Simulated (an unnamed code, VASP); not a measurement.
## AlO in VASP and in the unnamed code

```
CELL_PARAMETERS angstrom
2.93700 0.00000 0.00000
-1.46850 2.54351 0.00000
0.00000 0.00000 10.67685
ATOMIC_POSITIONS crystal
Al 0.66667 0.33333 0.47184
Al 0.33333 0.66667 0.97184
O 0.66667 0.33333 0.90816
O 0.33333 0.66667 0.40816
```

Alike in both runs: functional PBE; k mesh 18 × 18 × 6; occupations gaussian, width 0.1 eV; no spin polarisation.

The unnamed code relaxed the structure, and its values are those at the end. VASP's run is a single point on that final structure, the one shown.

```csv
,VASP,unnamed code
version,VASP 6.6.1,unnamed code
potentials or method,"VASP PAW PBE potentials, release 64 (Al, O)","scalar-relativistic, plane waves, PAW"
plane-wave cutoff (eV),520,420
valence electrons in the cell,18,18
```

VASP gave:

| Quantity | Value |
| --- | --- |
| gap on the k mesh at the Fermi level (eV) | none |
| pressure (GPa) | 0.0 |
| rms of the force components (eV/Å) | 0.006 |

Which values does the unnamed code return?

gap on the k mesh at the Fermi level (eV): none; pressure (GPa): 0.0; rms of the force components (eV/Å): 0.000.

A gap of «none» marks a metal or a gap that the smearing closes. The functional is the same, so the differences come from potentials, cutoffs and numerics.

Cost of the runs:

- unnamed code: 144 s of wall time on 1 thread of an Intel Xeon Platinum 8488C (Sapphire Rapids), started by `dft run input.yaml --threads 1 --pin off --max-ram 2560MiB --backend cpu --events-out ev --progress --plain --runs-dir out`.

Each time is that of a single run on a host shared with other jobs, which can slow it. The unnamed code's time covers its whole relaxation, of 14 steps. The unnamed code was a development build.
